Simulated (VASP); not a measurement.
# MoS2 in VASP: further runs

The runs below take MoS2 through vibrations by perturbation theory, with LDA.

All numbers are computed with VASP 6.6.1; they aren't measurements. Logs are shortened: lines on timing, memory, paths and dates and some standing lists are left out, and cuts for length are marked.

### 1 The cell of the first run

The cell holds a sheet with vacuum, 3 atoms: a = 3.120 Å, b = 3.120 Å, c = 18.120 Å, α = 90.00°, β = 90.00°, γ = 120.00°.

### 2 Vibrations by perturbation theory, LDA

Input file INCAR:

```
SYSTEM = MoS2
ALGO     = Normal         ! electronic algorithm
EDIFF    = 1E-8           ! SCF threshold, eV
ENCUT    = 520            ! plane-wave cutoff, eV
IBRION   = 8              ! ionic algorithm
ISIF     = 2              ! what is computed and relaxed
ISMEAR   = 0              ! smearing method
LASPH    = .TRUE.         ! aspherical terms in the spheres
LCHARG   = .FALSE.        ! write CHGCAR
LREAL    = .FALSE.        ! projectors in reciprocal space
LWAVE    = .FALSE.        ! write WAVECAR
NBANDS   = 20             ! bands
NELM     = 100            ! most SCF steps
NSW      = 1              ! ionic steps
PREC     = Accurate       ! precision mode
SIGMA    = 0.01           ! smearing width, eV
```

Input file KPOINTS:

```
k-points
0
G
  12 12 1
  0 0 0
```

Input file POSCAR:

```
MoS2
1.0
    3.1198696358      0.0000000000      0.0000000000
   -1.5599348179      2.7018863611      0.0000000000
    0.0000000000      0.0000000000     18.1200000000
S Mo
2 1
Direct
    0.3333333333      0.6666666667      0.4142974369
    0.3333333333      0.6666666667      0.5857025631
    0.6666666667      0.3333333333      0.5000000000
```

Potentials or basis: VASP PAW LDA potentials, release 64 (S, Mo_sv).

Launch:

```sh
$ cat potpaw_LDA.64/S/POTCAR potpaw_LDA.64/Mo_sv/POTCAR > POTCAR
$ mpirun -np 1 vasp_std > vasp.out
```

OUTCAR:

```text
SYSTEM = MoS2
   EDIFF = 1E-8
   ENCUT = 520
   IBRION = 8
   ISIF = 2
   ISMEAR = 0
   LASPH = .TRUE.
   LREAL = .FALSE.
   NELM = 100
   NSW = 1
   PREC = Accurate

 ion  position               nearest neighbor table
   1  0.333  0.667  0.414-   3 2.38   3 2.38   3 2.38
   2  0.333  0.667  0.586-   3 2.38   3 2.38   3 2.38
   3  0.667  0.333  0.500-   1 2.38   2 2.38   1 2.38   2 2.38   1 2.38   2 2.38

  LATTYP: Found a hexagonal cell.
 ALAT       =     3.1198696358
 C/A-ratio  =     5.8079349829

  Lattice vectors:

 A1 = (   3.1198696358,   0.0000000000,   0.0000000000)
 A2 = (  -1.5599348179,   2.7018863611,   0.0000000000)
 A3 = (   0.0000000000,   0.0000000000,  18.1200000000)

Analysis of symmetry for initial positions (statically):
=====================================================================
 Subroutine PRICEL returns:
 Original cell was already a primitive cell.

 Routine SETGRP: Setting up the symmetry group for a
 hexagonal supercell.

 Subroutine GETGRP returns: Found 12 space group operations
 (whereof 12 operations were pure point group operations)
 out of a pool of 24 trial point group operations.

The static configuration has the point symmetry D_3h.

Analysis of symmetry for dynamics (positions and initial velocities):
=====================================================================
 Subroutine PRICEL returns:
 Original cell was already a primitive cell.

 Routine SETGRP: Setting up the symmetry group for a
 hexagonal supercell.

 Subroutine GETGRP returns: Found 12 space group operations
 (whereof 12 operations were pure point group operations)
 out of a pool of 24 trial point group operations.

The dynamic configuration has the point symmetry D_3h.

 Subroutine INISYM returns: Found 12 space group operations
 (whereof 12 operations are pure point group operations),
 and found     1 'primitive' translations

----------------------------------------------------------------------------------------

                                     Primitive cell

  volume of cell :     152.7431

  direct lattice vectors                    reciprocal lattice vectors
     3.119869636  0.000000000  0.000000000     0.320526213  0.185055895  0.000000000
    -1.559934818  2.701886361  0.000000000     0.000000000  0.370111791  0.000000000
     0.000000000  0.000000000 18.120000000     0.000000000  0.000000000  0.055187638

  length of vectors
     3.119869636  3.119869636 18.120000000     0.370111791  0.370111791  0.055187638

  position of ions in fractional coordinates (direct lattice)
     0.333333333  0.666666667  0.414297437
     0.333333333  0.666666667  0.585702563
     0.666666667  0.333333333  0.500000000

  ion indices of the primitive-cell ions
   primitive index   ion index
                 1           1
                 2           2
                 3           3

----------------------------------------------------------------------------------------

 KPOINTS: k-points

Automatic generation of k-mesh.
 Grid dimensions read from file:
 generate k-points for:   12   12    1

[... 85 lines left out ...]
   IVDW    =     0    specifies the selected vdW correction
   LEPSILON=     F    determine dielectric tensor
   LRPA    =     F    only Hartree local field effects (RPA)
 non-spin polarized calculation
 Gauss-broadening in eV      SIGMA  =   0.01
  energy-cutoff  :      520.00
  volume of cell :      152.74
 maximum number of plane-waves:      4142
 NGX is ok and might be reduce to    24

--------------------------------------- Ionic step        1  -------------------------------------------

 number of electron      26.0000000 magnetization

 Free energy of the ion-electron system (eV)
  ---------------------------------------------------
  ext. energy  EPLUGINS =         0.00000000
  ---------------------------------------------------
  free energy    TOTEN  =       -24.36669777 eV

  energy without entropy =      -24.36669777  energy(sigma->0) =      -24.36669777

 E-fermi :  -1.5938     XC(G=0):  -4.3740

 val. band max:       -1.6639865866   @ k =   0.3333   0.3333   0.0000
 cond. band min:       0.2056946101   @ k =   0.3333   0.3333   0.0000
 fundamental gap:      1.8696811968
 Fermi energy:        -1.5938269520

 k-point     1 :       0.0000    0.0000    0.0000
  band No.  band energies     occupation
      1     -62.0689      2.00000
      2     -36.4658      2.00000
      3     -36.1686      2.00000
      4     -36.1686      2.00000
      5     -15.9037      2.00000
      6     -14.5078      2.00000
[... 426 lines left out ...]
     19       5.9512      0.00000
     20       7.9321      0.00000

------------------------ aborting loop because EDIFF is reached ----------------------------------------

  FORCE on cell =-STRESS in cart. coord.  units (eV):
  Direction    XX          YY          ZZ          XY          YZ          ZX
  --------------------------------------------------------------------------------------
  -------------------------------------------------------------------------------------
  Total        0.0473683      0.0473683      0.0207768      0.0000000     -0.0000000      0.0000000
  in kB        0.4968634      0.4968634      0.2179353      0.0000000     -0.0000000      0.0000000
  external PRESSURE =       0.4038874 kB  Pullay stress =       0.0000000 kB

 VOLUME and BASIS-vectors are now :
 -----------------------------------------------------------------------------
  energy-cutoff  :      520.00
  volume of cell :      152.74
      direct lattice vectors                 reciprocal lattice vectors
     3.119869636  0.000000000  0.000000000     0.320526213  0.185055895  0.000000000
    -1.559934818  2.701886361  0.000000000     0.000000000  0.370111791  0.000000000
     0.000000000  0.000000000 18.120000000     0.000000000  0.000000000  0.055187638

 POSITION                                       TOTAL-FORCE (eV/Angst)
 -----------------------------------------------------------------------------------
     -0.00000      1.80126      7.50707         0.000000     -0.000000     -0.014732
     -0.00000      1.80126     10.61293         0.000000     -0.000000      0.014732
      1.55993      0.90063      9.06000        -0.000000      0.000000      0.000000
 -----------------------------------------------------------------------------------
    total drift:                               -0.000000      0.000000      0.000000

  FREE ENERGIE OF THE ION-ELECTRON SYSTEM (eV)
  ---------------------------------------------------
  free  energy   TOTEN  =       -24.3666977718 eV

  energy  without entropy=      -24.3666977718  energy(sigma->0) =      -24.36669777

[... ionic steps 2 to 9 ...]

--------------------------------------- Ionic step       10  -------------------------------------------

------------------------ aborting loop because EDIFF is reached ----------------------------------------

[... ionic steps 11 to 11 ...]

--------------------------------------- Ionic step       12  -------------------------------------------

 Free energy of the ion-electron system (eV)
  ---------------------------------------------------
  ---------------------------------------------------
  free energy    TOTEN  =        -0.87803578 eV

  energy without entropy =       -0.87803578

------------------------ aborting loop because EDIFF is reached ----------------------------------------

 INTERNAL STRAIN TENSOR  FOR ION    3  DIRECTION 3   (eV/Angst):
 -----------------------------------------------------------------------------
     0.00001 -0.00000 -0.00000
     0.00000  0.00001  0.00000
     0.00000 -0.00000  0.00002

 INTERNAL STRAIN TENSOR FOR ION    3 for displacements in x,y,z  (eV/Angst):
          X           Y           Z          XY          YZ          ZX
  --------------------------------------------------------------------------------
  x     0.00000     0.00000     0.00000     6.63052     0.00000     0.00000
  y     6.63052    -6.63052     0.00000     0.00000     0.00000     0.00000
  z     0.00000     0.00000     0.00000     0.00000     0.00000     0.00000

 SECOND DERIVATIVES (NOT SYMMETRIZED)
 ------------------------------------
               1X          1Y          1Z          2X          2Y          2Z          3X          3Y          3Z
  1X   -10.390056   -0.000000    0.000000   -0.490168   -0.000000    0.000000   10.880223    0.000000   -0.000000
  1Y     0.000000  -10.390056    0.000000    0.000000   -0.490168    0.000000   -0.000000   10.880223   -0.000000
  1Z     0.000000    0.000000  -18.060648   -0.000000   -0.000000    1.899616   -0.000000   -0.000000   16.161032
  2X    -0.490168    0.000000    0.000000  -10.390056   -0.000000    0.000000   10.880223    0.000000    0.000000
  2Y     0.000000   -0.490168   -0.000000    0.000000  -10.390056    0.000000    0.000000   10.880223    0.000000
  2Z     0.000000   -0.000000    1.899616    0.000000   -0.000000  -18.060648   -0.000000    0.000000   16.161032
  3X    10.897106    0.000000    0.000000   10.897106    0.000000    0.000000  -21.794212    0.000000    0.000000
  3Y     0.000000   10.897106    0.000000    0.000000   10.897106    0.000000    0.000000  -21.794212    0.000000
  3Z    -0.000000   -0.000000   16.140831    0.000000    0.000000   16.140831    0.000000    0.000000  -32.281661

 Eigenvectors and eigenvalues of the dynamical matrix
 ----------------------------------------------------

   1 f  =   14.332170 THz    90.051679 2PiTHz  478.069728 cm-1    59.273065 meV
             X         Y         Z           dx          dy          dz
     -0.000000  1.801258  7.507070    -0.000000   -0.000000    0.547565
     -0.000000  1.801258 10.612930     0.000000    0.000000    0.547565
      1.559935  0.900629  9.060000     0.000000    0.000000   -0.632728
[... 43 lines left out ...]
   9 f/i=    0.004471 THz     0.028089 2PiTHz    0.149122 cm-1     0.018489 meV
             X         Y         Z           dx          dy          dz
     -0.000000  1.801258  7.507070    -0.052286   -0.444719   -0.000000
     -0.000000  1.801258 10.612930    -0.052286   -0.444719   -0.000000
      1.559935  0.900629  9.060000    -0.090370   -0.768646    0.000000

--------------------------------------------------------------------------------------------------------

 ELASTIC MODULI CONTR FROM IONIC RELAXATION (kBar)
 Direction    XX          YY          ZZ          XY          YZ          ZX
 --------------------------------------------------------------------------------
 XX        -150.2704   -106.2193   -359.5137     -0.0000     -0.0000      0.0000
 YY        -106.2193   -150.2704   -359.5137     -0.0000      0.0000      0.0000
 ZZ        -359.5137   -359.5137  -1007.8380     -0.0000     -0.0000      0.0000
 XY          -0.0000     -0.0000     -0.0000    -22.0256     -0.0000     -0.0000
 YZ          -0.0000     -0.0000     -0.0000     -0.0000   -535.7004      0.0000
 ZX           0.0000      0.0000      0.0000     -0.0000      0.0000   -427.6348
 --------------------------------------------------------------------------------
```

Wall time 18 min (1 thread of Intel Xeon 8259CL, shared host); peak memory 0.62 GiB.

What came out:

| Property | Result |
| --- | --- |
| Highest phonon frequency at Γ, LO-TO splitting left out | 478 cm⁻¹ |

Phonon frequencies in cm⁻¹ (negative: imaginary):
```
              q point                    frequencies
(0.000, 0.000, 0.000)  0 0 0 290 290 392 392 411 478
```

[end of part 1 of 2]
